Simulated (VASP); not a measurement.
Input of a VASP 6.6.1 run:

File INCAR:

```
ALGO = Normal
EDIFF = 1E-6
ENCUT = 520
GGA = PE
ISIF = 2
ISMEAR = 0
LASPH = T
LCHARG = F
LDAU = T
LDAUJ = 0 0 0
LDAUL = -1 -1 2
LDAUPRINT = 1
LDAUTYPE = 2
LDAUU = 0 0 6
LMAXMIX = 4
LREAL = F
LWAVE = F
NBANDS = 30
NELM = 150
PREC = Accurate
SIGMA = 0.1
```

KPOINTS

```
k-points
0
Gamma
  3 3 4
```

File POSCAR:

```
ScCd2P2
1.0
    5.7299130000      1.2159300000      0.6161380000
    0.8625020000      4.8811750000     -0.7307630000
    1.2458780000     -0.1480830000      4.6144380000
Cd P Sc
2 2 1
Direct
    0.5260798020      0.5034796344      0.0602798284
    0.9022416998      0.2768251295      0.3952219459
    0.1594313504      0.7856700729      0.5696635010
    0.9263844484      0.8189322234      0.1384638188
    0.3887273473      0.0327912418      0.7164430286
```

Potentials or basis: VASP PAW PBE potentials, release 64 (Cd, P, Sc_sv).

Command:

```console
$ cat potpaw_PBE.64/Cd/POTCAR potpaw_PBE.64/P/POTCAR potpaw_PBE.64/Sc_sv/POTCAR > POTCAR
$ mpirun -np 1 vasp_std > vasp.out
```

(1) What does it give for the pressure?

(2) Estimate the largest force.

(3) What does it give for the band gap on the k mesh?

Results:

(1) 2.0 GPa.

(2) 3.177 eV/Å.

(3) zero (an odd number of electrons rules out a gap without spin polarisation).

Caveat: the k points lie up to 0.47 Å⁻¹ apart, too coarse for converged energies and pressures of a metal; U without spin polarisation on a metal has little footing; the U is typed as a test and isn't derived for this compound.

Timing: the PBE+U single point behind this (5 atoms in its input) took 92 s (wall time) on one MPI rank of AMD EPYC (Zen 3). The host was shared with other jobs.
